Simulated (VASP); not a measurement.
Runs of VASP 6.6.1 on Si3Ge. The structure is that of space group Pm-3m (No. 221), or close to it. The cells are those of the table. The cell was generated, and may not be a known phase.

| task | cell | gap on the mesh (eV) | pressure (GPa) |
| --- | --- | --- | --- |
| single point | a = 3.995 Å, 4 atoms | none | 0.6 |
| single point | a = 4.100, b = 4.100, c = 3.856 Å, 4 atoms | none | (a) |
| single point | a = 4.011 Å, 4 atoms | none | -0.3 |
| relaxation of cell and atoms | relaxed from a = 4.224, b = 4.224, c = 3.985 Å, 4 atoms | none | 0.0 |

Alike in all rows: level PBE; potentials or basis VASP PAW PBE potentials, release 64 (Si, Ge_d); no spin polarisation; k mesh 5 × 5 × 5; cutoff (eV) 500; smearing gaussian 0.2 eV.

Question: Estimate the missing entries.

Answer: (a) -0.5.

A k mesh can miss the band edges, and the runs leave out spin-orbit coupling on Ge.

A gap of «none» marks levels without a gap at the run's occupations.

Wall-clock times with 4 atoms in the input: PBE single point (3 runs), 7.5 to 21 s each on one MPI rank of Intel Xeon 8481C; PBE cell relaxation, 41 s on one MPI rank of Intel Xeon (Emerald Rapids). Each time covers all that its run computed. The hosts were shared with other jobs, which can slow a run.
